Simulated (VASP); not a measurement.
Input of a VASP 6.6.1 run:

Contents of INCAR:

```
  ALGO = Normal
  EDIFF = 1E-6
  ENCUT = 400
  GGA = PS
  GGA_COMPAT = False
  ISIF = 2
  ISMEAR = -1
  ISPIN = 2
  ISYM = -1
  LASPH = True
  LCHARG = False
  LORBIT = 11
  LREAL = Auto
  LWAVE = False
  MAGMOM = 0 0 0 0 0 0 0 0 0 0 0 0 0 0 0.25 0 0 0 0 0 0 0 0 0 0.25 0 0 0 0 0 0 0 0 0 0 0 0 0 0 0 0 0.25 0 0 0 0 0 0 0 0 0 0 0 0 0 0 0 0 0 0.25 0 0 0
  NBANDS = 167
  NELECT = 251.0
  NELM = 200
  PREC = Accurate
  SIGMA = 0.05
```

KPOINTS

```
explicit points
1
Reciprocal
  0.25000000   0.25000000   0.25000000 1
```

Contents of POSCAR:

```
Si
1.0
   10.8655790000      0.0000000000      0.0000000000
    0.0000000000     10.8655790000      0.0000000000
    0.0000000000      0.0000000000     10.8655790000
Si
63
Direct
    0.9997370000      0.0000240000      0.9999640000
    0.9993240000      0.9998220000      0.5012760000
    0.9992990000      0.5013410000      0.9996140000
    0.9998830000      0.4999000000      0.4998420000
    0.5010060000      0.9998440000      0.9996510000
    0.4996590000      0.0002520000      0.4998530000
    0.4996160000      0.4999140000      0.0001040000
    0.1244580000      0.1248450000      0.1247650000
    0.1255830000      0.1258580000      0.6251060000
    0.1255050000      0.6251880000      0.1256660000
    0.1240610000      0.6253350000      0.6253020000
    0.6248160000      0.1259440000      0.1259420000
    0.6251400000      0.1242830000      0.6254170000
    0.6250860000      0.6253670000      0.1242770000
    0.6197360000      0.6197100000      0.6197660000
    0.2498530000      0.2502830000      0.9997460000
    0.2512050000      0.2514850000      0.4989320000
    0.2499380000      0.7495390000      0.9998880000
    0.2533670000      0.7469440000      0.5022280000
    0.7491890000      0.2501870000      0.0000030000
    0.7463470000      0.2538360000      0.5021960000
    0.7499510000      0.7502260000      0.9993390000
    0.7473740000      0.7475780000      0.5006930000
    0.3748090000      0.3750360000      0.1246540000
    0.3791610000      0.3791830000      0.6170130000
    0.3738210000      0.8737780000      0.1260840000
    0.3761360000      0.8750820000      0.6255610000
    0.8731930000      0.3742550000      0.1262680000
    0.8748160000      0.3762020000      0.6255790000
    0.8747240000      0.8750190000      0.1249680000
    0.8737840000      0.8740880000      0.6251070000
    0.2499060000      0.9998600000      0.2501840000
    0.2499390000      0.9999610000      0.7494320000
    0.2510310000      0.4989000000      0.2512440000
    0.2536010000      0.5022420000      0.7466400000
    0.7491920000      0.9999650000      0.2501530000
    0.7499740000      0.9993310000      0.7502580000
    0.7462860000      0.5022360000      0.2539190000
    0.7473540000      0.5006340000      0.7475410000
    0.3747800000      0.1247800000      0.3749870000
    0.3737800000      0.1262740000      0.8735970000
    0.3784500000      0.6177110000      0.3785870000
    0.3760640000      0.6256590000      0.8749740000
    0.8731940000      0.1262940000      0.3741410000
    0.8747010000      0.1250260000      0.8750060000
    0.8748090000      0.6256530000      0.3761870000
    0.8736950000      0.6251560000      0.8739590000
    0.9993920000      0.2502370000      0.2501720000
    0.9997310000      0.2501620000      0.7494860000
    0.9997390000      0.7495120000      0.2501160000
    0.9990700000      0.7502010000      0.7501600000
    0.4987650000      0.2516880000      0.2516250000
    0.5019320000      0.2536680000      0.7468030000
    0.5019910000      0.7469770000      0.2535510000
    0.5005670000      0.7475220000      0.7474590000
    0.1243950000      0.3750350000      0.3749990000
    0.1259270000      0.3742410000      0.8735270000
    0.1258250000      0.8737620000      0.3741070000
    0.1247190000      0.8749950000      0.8749200000
    0.6163010000      0.3797850000      0.3799170000
    0.6253440000      0.3762580000      0.8750360000
    0.6253670000      0.8750760000      0.3763140000
    0.6248370000      0.8740690000      0.8740560000
```

Potentials or basis: VASP PAW PBE potentials, release 64 (Si).

Run with:

```sh
$ cat potpaw_PBE.64/Si/POTCAR > POTCAR
$ mpirun -np 1 vasp_std > vasp.out
```

Question: What does it give for the largest force?

Answer: 0.014 eV/Å.

Question: What does it give for the site moments?

Answer: Si -0.00, +0.01, +0.00, +0.19, +0.02 (each value once) μB.

Question: Predict the net moment.

Answer: 0.99 μB per cell.

Forces on the atoms (eV/Å):
```
Si   0.002  0.000  0.001
Si   0.002  0.001  0.002
Si   0.002  0.000  0.003
Si  -0.001  0.001  0.001
Si   0.004  0.001  0.002
Si  -0.001  0.000  0.000
Si   0.001  0.001  0.001
Si  -0.003  0.000 -0.001
Si   0.001 -0.001 -0.002
Si   0.001 -0.002  0.001
Si  -0.007  0.002  0.001
Si  -0.002  0.000 -0.001
Si   0.000 -0.003  0.000
Si   0.001  0.001 -0.006
Si  -0.003  0.003 -0.001
Si   0.002  0.001  0.003
Si  -0.001  0.000  0.005
Si   0.000 -0.002 -0.003
Si   0.000  0.001 -0.004
Si   0.000  0.001 -0.001
Si  -0.001  0.002 -0.005
Si  -0.001  0.003 -0.001
Si  -0.004 -0.005  0.009
Si  -0.003 -0.004 -0.002
Si   0.003  0.003 -0.005
Si   0.002  0.000  0.002
Si  -0.005  0.003  0.001
Si   0.001  0.001  0.000
Si   0.004  0.001 -0.002
Si   0.003  0.002 -0.003
Si  -0.001 -0.001 -0.002
Si   0.001  0.003  0.000
Si   0.000 -0.003 -0.002
Si  -0.002  0.005 -0.002
Si   0.000 -0.006  0.000
Si  -0.001  0.000  0.000
Si   0.001  0.000  0.000
Si  -0.002 -0.007  0.002
Si  -0.004  0.007 -0.003
Si  -0.002 -0.003 -0.003
Si   0.002 -0.002  0.001
Si   0.005 -0.011  0.008
Si  -0.002  0.000  0.003
Si   0.001  0.002  0.002
Si   0.004 -0.002  0.002
Si   0.003 -0.002  0.002
Si   0.001 -0.002  0.001
Si   0.002  0.002  0.001
Si  -0.003  0.000 -0.001
Si  -0.003  0.001 -0.001
Si   0.003  0.000  0.000
Si   0.007  0.000  0.001
Si  -0.004  0.003 -0.003
Si  -0.004  0.002 -0.002
Si   0.009 -0.003 -0.002
Si  -0.003 -0.004 -0.002
Si   0.001  0.003  0.002
Si   0.002  0.000  0.002
Si  -0.003  0.004  0.002
Si  -0.003  0.000 -0.004
Si   0.000 -0.001  0.003
Si   0.000  0.004 -0.003
Si  -0.004  0.000  0.001
```

Caveat: the cell carries a net charge on a neutralising background, which shifts energy and pressure; the PAW data sets were made with another functional, which shifts forces and pressure a little.

Timing: the PBEsol single point behind this (63 atoms in its input) took 12 min of wall time on one MPI rank of Intel Xeon 8259CL. The host was shared with other jobs, which can slow a run.
